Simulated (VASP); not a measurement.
Here is a VASP 6.6.1 calculation.

Contents of INCAR:

```
SYSTEM = Sr
PREC = Accurate
ENCUT = 520
EDIFF = 1E-7
ISMEAR = -1
SIGMA = 0.1
LREAL = .FALSE.
LASPH = .TRUE.
NELM = 80
ALGO = Normal
ISIF = 2
LWAVE = .FALSE.
LCHARG = .FALSE.
GGA = PS
NBANDS = 11
```

KPOINTS

```
regular mesh
0
G
  4 4 4
  0 0 0
```

POSCAR

```
Sr
1.0
    0.0000000000      5.1658560000      5.1658560000
    5.1658560000      0.0000000000      5.1658560000
    5.1658560000      5.1658560000      0.0000000000
Sr
1
Direct
    0.0000000000      0.0000000000      0.0000000000
```

Potentials or basis: VASP PAW PBE potentials, release 64 (Sr_sv).

The run is started by

```console
$ cat potpaw_PBE.64/Sr_sv/POTCAR > POTCAR
$ mpirun -np 1 vasp_std > vasp.out
```

Q: What does it give for the pressure?

A: -0.2 GPa.

Q: Estimate the band gap on the k mesh.

A: 1.07 eV (least direct gap 1.26 eV).

Caveat: the nearest neighbours stand farther apart than a usual bond; the PAW data sets were made with another functional, which shifts forces and pressure a little. A k mesh can miss the band edges.

Cost: the PBEsol single point behind this needed 29 s of wall time on one MPI rank of Intel Xeon Platinum 8488C (Sapphire Rapids). The host was shared with other jobs.
